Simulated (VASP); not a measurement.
Write the native input for VASP 6.6.1 that does the following.

| Quantity | Value |
| --- | --- |
| Task | single point |
| Functional | PBE |
| Potentials or basis | VASP PAW PBE potentials, release 64 (Ga_d, N) |
| Cutoff | 520 eV |
| k mesh | 6 × 6 × 6 |
| Occupations | gaussian, width 0.05 eV |
| Spin | no spin polarisation |
| Dipole correction | no |
| Further INCAR settings | ALGO = Normal; EDIFF = 1e-07; NBANDS = 46 |

The structure of GaN lies in POSCAR:

```
GaN
1.0
    4.5303772184     -0.0607966054      0.0237681192
    0.0607966054     -4.6223694358      0.0104523399
   -0.0237681192      0.0104523399     -4.5337370684
Ga N
4 4
Direct
    0.0058936011     -0.0942837436      0.0774686846
    0.5524694119      0.5304565627      0.0024540344
    0.4778642224     -0.0397448851      0.4967466844
    0.0155448811      0.4931659823      0.4789166589
    0.7501682828      0.8004430579      0.7021770426
    0.2231033587      0.2207399895      0.7207021764
    0.3153001509      0.8028793581      0.2394702995
    0.6596560913      0.2863436781      0.2820644194
```

This cell differs from its parent crystal: atoms moved at random and the cell strained at random.

One way to write it, as run:

INCAR

```
SYSTEM = GaN
ALGO = Normal
EDIFF = 1E-7
ENCUT = 520
GGA = PE
ISIF = 2
ISMEAR = 0
LASPH = .TRUE.
LCHARG = .FALSE.
LREAL = .FALSE.
LWAVE = .FALSE.
NBANDS = 46
NELM = 80
PREC = Accurate
SIGMA = 0.05
```

KPOINTS

```
k-points
0
G
  6 6 6
  0 0 0
```

Potentials or basis: VASP PAW PBE potentials, release 64 (Ga_d, N).

Run with:

```sh
$ cat potpaw_PBE.64/Ga_d/POTCAR potpaw_PBE.64/N/POTCAR > POTCAR
$ mpirun -np 1 vasp_std > vasp.out
```

It gave:

* Pressure: 22.4 GPa
* Largest force: 11.911 eV/Å
* Band gap on the k mesh: 0.17 eV, indirect (least direct gap 0.32 eV)

Caveat: the cell differs from its parent crystal (atoms moved at random and the cell strained at random); forces of over 1 eV/Å act on the atoms, so gaps and moduli don't describe the material at rest.

Wall time 8.6 min on 1 thread of Intel(R) Xeon(R) Platinum 8488C (Sapphire Rapids) (shared host), peak memory 0.45 GiB.
